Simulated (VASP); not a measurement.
Write the native input for VASP 6.6.1 that does the following.

```
Task                               : single point
Functional                         : PBE-based screened hybrid with 75 % exact exchange
Potentials or basis                : VASP PAW PBE potentials, release 64 (Al, As_d)
Cutoff                             : 400 eV
k mesh                             : 4 × 4 × 4
Occupations                        : gaussian, width 0.01 eV
Spin                               : no spin polarisation
Dipole correction                  : no
Grid for exact exchange (PRECFOCK) : Normal
Share of exact exchange            : 0.75
Further INCAR settings             : ALGO = Normal; EDIFF = 1e-06; NBANDS = 16
Screening parameter                : 0.1 1/Å
```

Crystal: AlAs.

```
CELL_PARAMETERS angstrom
0.00000 2.83893 2.83893
2.83893 0.00000 2.83893
2.83893 2.83893 0.00000
ATOMIC_POSITIONS crystal
Al 0.00000 0.00000 0.00000
As 0.25000 0.25000 0.25000
```

The input as run:

POSCAR

```
AlAs
1.0
    0.0000000000      2.8389251760      2.8389251760
    2.8389251760      0.0000000000      2.8389251760
    2.8389251760      2.8389251760      0.0000000000
Al As
1 1
Direct
    0.0000000000      0.0000000000      0.0000000000
    0.2500000000      0.2500000000      0.2500000000
```

INCAR.step1

```
SYSTEM = AlAs
PREC = Accurate ; ENCUT = 400
EDIFF = 1E-5 ; ISMEAR = 0
SIGMA = 0.01 ; LREAL = .False.
LASPH = .True. ; NELM = 120
ALGO = Normal ; ISIF = 2
LWAVE = .True. ; LCHARG = .False.
NBANDS = 16 ; GGA = PE
GGA_COMPAT = .False.
```

INCAR.step2

```
SYSTEM = AlAs
PREC = Accurate ; ENCUT = 400
EDIFF = 1E-6 ; ISMEAR = 0
SIGMA = 0.01 ; LREAL = .False.
LASPH = .True. ; NELM = 120
ALGO = Normal ; ISIF = 2
LWAVE = .False. ; LCHARG = .False.
GGA = PE ; LHFCALC = .True.
AEXX = 0.75 ; HFSCREEN = 0.1
PRECFOCK = Normal ; NBANDS = 16
ISTART = 1 ; GGA_COMPAT = .False.
```

KPOINTS

```
regular mesh
0
Gamma
  4 4 4
  0 0 0
```

Potentials or basis: VASP PAW PBE potentials, release 64 (Al, As_d).

The run is started by

```bash
$ cat potpaw_PBE.64/Al/POTCAR potpaw_PBE.64/As_d/POTCAR > POTCAR
$ cp INCAR.step1 INCAR
$ mpirun -np 1 vasp_std > vasp.out
$ cp INCAR.step2 INCAR
$ mpirun -np 1 vasp_std > vasp.out
```

Results of the run:

- Pressure: -3.6 GPa
- Band gap on the k mesh: 4.55 eV (least direct gap 5.66 eV)

Caveat: the k points lie up to 0.48 Å⁻¹ apart; the PAW data sets were made with another functional, which shifts forces and pressure a little.

Run time: 5.2 min on 1 thread of AMD EPYC 7R13 Processor (Zen 3), with other jobs on the host, peak memory 0.22 GiB.
